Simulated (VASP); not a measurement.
A run of VASP 6.6.1 is set up as follows.

Contents of INCAR:

```
SYSTEM = TaMo2C3
PREC = Accurate
ENCUT = 600
EDIFF = 1E-7
ISMEAR = 0
SIGMA = 0.1
LREAL = .FALSE.
LASPH = .TRUE.
NELM = 120
ALGO = Normal
ISIF = 3
LWAVE = .FALSE.
LCHARG = .FALSE.
GGA = PE
IBRION = 2
NSW = 100
EDIFFG = -0.01
GGA_COMPAT = .FALSE.
NELMIN = 4
```

The input KPOINTS:

```
regular mesh
0
G
  12 12 4
  0 0 0
```

Contents of POSCAR:

```
TaMo2C3
1.0
    2.9530860352      0.0000000000      0.0000000000
   -1.4765430176      2.5574475260      0.0000000000
    0.0000000000      0.0000000000      8.5673160486
Ta Mo C
1 2 3
Direct
    0.0000000000      0.0000000000      0.0000000000
    0.0000000000      0.0000000000      0.3354787557
    0.0000000000      0.0000000000      0.6645212443
    0.3333333333      0.6666666667      0.1753947338
    0.3333333333      0.6666666667      0.8246052662
    0.3333333333      0.6666666667      0.5000000000
```

Potentials or basis: VASP PAW PBE potentials, release 64 (Ta_pv, Mo_sv, C).

The run is started by

```sh
$ cat potpaw_PBE.64/Ta_pv/POTCAR potpaw_PBE.64/Mo_sv/POTCAR potpaw_PBE.64/C/POTCAR > POTCAR
$ mpirun -np 1 vasp_std > vasp.out
```

(1) Estimate the relaxed cell.

(2) What does it give for the band gap on the k mesh?

Answers

(1) a = 2.957 Å, b = 2.957 Å, c = 8.552 Å, α = 90.00°, β = 90.00°, γ = 120.00°.

(2) zero (an odd number of electrons rules out a gap without spin polarisation).

Caveat: spin-orbit coupling is left out, which moves the levels of the heavy elements; an odd number of electrons without spin polarisation forces a metal; a magnetic or distorted state may lie lower.

Cost: the PBE cell relaxation behind this (6 atoms in its input) took 11 min of wall time on one MPI rank of virtual AMD Turin. The host was shared with other jobs, which can slow a run.
